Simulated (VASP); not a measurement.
Wanted: the native input for a VASP 6.6.1 run.

```yaml
Task: single point
Functional: PBE
Potentials_or_basis: VASP PAW PBE potentials, release 64 (Ga_d, As)
Cutoff: 500 eV
k_mesh: 10 × 10 × 10
Occupations: gaussian, width 0.02 eV
Spin: no spin polarisation
Dipole_correction: no
Further_INCAR_settings: ALGO = Normal; EDIFF = 1e-06; NBANDS = 16
```

The structure of GaAs lies in POSCAR:

```
GaAs
1.0
    0.0000000000      2.8725276664      2.8725276664
    2.8725276664      0.0000000000      2.8725276664
    2.8725276664      2.8725276664      0.0000000000
Ga As
1 1
Direct
    0.0000000000      0.0000000000      0.0000000000
    0.2500000000      0.2500000000      0.2500000000
```

These files were run (other wordings do the same):

INCAR

```
ALGO = Normal
EDIFF = 1E-6
ENCUT = 500
GGA = PE
GGA_COMPAT = F
ISIF = 2
ISMEAR = 0
LASPH = T
LCHARG = F
LREAL = F
LWAVE = F
NBANDS = 16
NELM = 120
PREC = Accurate
SIGMA = 0.02
```

KPOINTS

```
k-points
0
Gamma
  10 10 10
```

Potentials or basis: VASP PAW PBE potentials, release 64 (Ga_d, As).

Run with:

```bash
$ cat potpaw_PBE.64/Ga_d/POTCAR potpaw_PBE.64/As/POTCAR > POTCAR
$ mpirun -np 1 vasp_std > vasp.out
```

It gave:

* Pressure: 0.1 GPa
* Band gap on the k mesh: 0.16 eV

Caveat: semilocal functionals underestimate gaps, and a narrow one can read as zero.

Run time: 34 s on 1 thread of AMD EPYC (Zen 3), on a shared host, peak memory 0.16 GiB.
